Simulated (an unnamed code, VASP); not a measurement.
AlP in VASP and in the unnamed code

INCAR

```
SYSTEM = AlP
ALGO = Normal
EDIFF = 1E-6
ENCUT = 500
GGA = PE
GGA_COMPAT = .FALSE.
ISIF = 2
ISMEAR = -1
LASPH = .TRUE.
LCHARG = .TRUE.
LELF = .TRUE.
LREAL = .FALSE.
LVHAR = .TRUE.
LWAVE = .FALSE.
NBANDS = 11
NELM = 120
PREC = Accurate
SIGMA = 0.05
```

KPOINTS

```
k-points
0
G
  8 8 8
  0 0 0
```

Contents of POSCAR:

```
AlP
1.0
    0.0000000000      2.7789547475      2.7789547475
    2.7789547475      0.0000000000      2.7789547475
    2.7789547475      2.7789547475      0.0000000000
P Al
1 1
Direct
    0.7500000000      0.7500000000      0.7500000000
    0.0000000000      0.0000000000      0.0000000000
```

Contents of input.yaml:

```yaml
crystal:
  lattice:
    - [0.0, 2.7789547475, 2.7789547475]
    - [2.7789547475, 0.0, 2.7789547475]
    - [2.7789547475, 2.7789547475, 0.0]
  atoms:
    - { symbol: P, position: [0.75, 0.75, 0.75] }
    - { symbol: Al, position: [0.0, 0.0, 0.0] }
hamiltonian:
  xc: pbe
  pseudopotentials: { kind: paw }
kpoints:
  mp_grid: { grid: [8, 8, 8] }
scf:
  occupations: { method: fermi_dirac, width: 0.05 }
output:
  forces: true
  stress: true
  eigenvalues: true
```

Alike in both runs: task single point; functional PBE; k mesh 8 × 8 × 8; occupations fermi-dirac, width 0.05 eV; no spin polarisation.

|  | VASP | unnamed code |
| --- | --- | --- |
| version | VASP 6.6.1 | unnamed code |
| potentials or method | VASP PAW PBE potentials, release 64 (P, Al) | unnamed-code PAW |
| plane-wave cutoff (eV) | 500 | 420 |
| valence electrons in the cell | 8 | 8 |

VASP gave:

```
gap on the k mesh at the Fermi level (eV) : 1.68
least direct gap on the mesh (eV)         : 2.85
pressure (GPa)                            : -2.2
```

Which values does the unnamed code return?

gap on the k mesh at the Fermi level (eV): 1.68; least direct gap on the mesh (eV): 2.86; pressure (GPa): -2.1.

Cost of the runs:

|  | VASP | unnamed code |
| --- | --- | --- |
| wall time | not given | 0.88 s |
| run on | 1 core | 1 thread |
| processor | Intel Xeon Platinum 8375C (Ice Lake) | Intel Xeon at 2.3 GHz |
| launch command | `mpirun -np 1 vasp_std > vasp.out` | `dft run input.yaml --threads 1 --pin off --max-ram 3584MiB --backend cpu --events-out ev --progress --plain --runs-dir out` |

Each time is that of a single run on a shared host, so it is rough. A run may also have computed things that aren't shown. The unnamed code was a development build. These times show the scale of the cost.
